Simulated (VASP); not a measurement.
Set up this calculation in VASP 6.6.1, as the native input.

```
Task                   : single point
Functional             : PBE
Potentials or basis    : VASP PAW PBE potentials, release 64 (Ba_sv, Ti_sv, O_h)
Cutoff                 : 1340 eV
k mesh                 : 6 × 6 × 6
Occupations            : fermi-dirac, width 0.02 eV
Spin                   : no spin polarisation
Dipole correction      : no
Further INCAR settings : ALGO = Normal; EDIFF = 1e-06; NBANDS = 28
```

The structure of BaTiO3 lies in POSCAR:

```
BaTiO3
1.0
    3.8131590514      0.0000000000      0.0000000000
    0.0000000000      3.8131590514      0.0000000000
    0.0000000000      0.0000000000      4.5334503277
Ba Ti O
1 1 3
Direct
    0.5000000000      0.5000000000      0.6141888996
    0.0000000000      0.0000000000      0.1248022295
    0.0000000000      0.5000000000      0.0509716146
    0.5000000000      0.0000000000      0.0509716146
    0.0000000000      0.0000000000      0.5190626316
```

This cell differs from its parent crystal: epitaxial xy strain -4.0%.

The input as run:

INCAR

```
ALGO = Normal
EDIFF = 1E-6
ENCUT = 1340
GGA = PE
GGA_COMPAT = F
ISIF = 2
ISMEAR = -1
LASPH = T
LCHARG = F
LREAL = F
LWAVE = F
NBANDS = 28
NELM = 120
PREC = Accurate
SIGMA = 0.02
```

KPOINTS

```
k-points
0
Gamma
  6 6 6
```

Potentials or basis: VASP PAW PBE potentials, release 64 (Ba_sv, Ti_sv, O_h).

Launch:

```sh
$ cat potpaw_PBE.64/Ba_sv/POTCAR potpaw_PBE.64/Ti_sv/POTCAR potpaw_PBE.64/O_h/POTCAR > POTCAR
$ mpirun -np 1 vasp_std > vasp.out
```

It gave:

The pressure is 10.4 GPa and the largest force is 0.215 eV/Å. The band gap on the k mesh is 1.92 eV (least direct gap 2.76 eV).

Caveat: the cell differs from its parent crystal (epitaxial xy strain -4.0%); the stress differs along the axes, from 5 to 13 GPa; spin-orbit coupling is left out, which moves the levels of the heavy elements.

Run time: 3 min on 1 thread of Intel(R) Xeon(R) 6975P-C (Granite Rapids), on a shared host, peak memory 0.54 GiB.
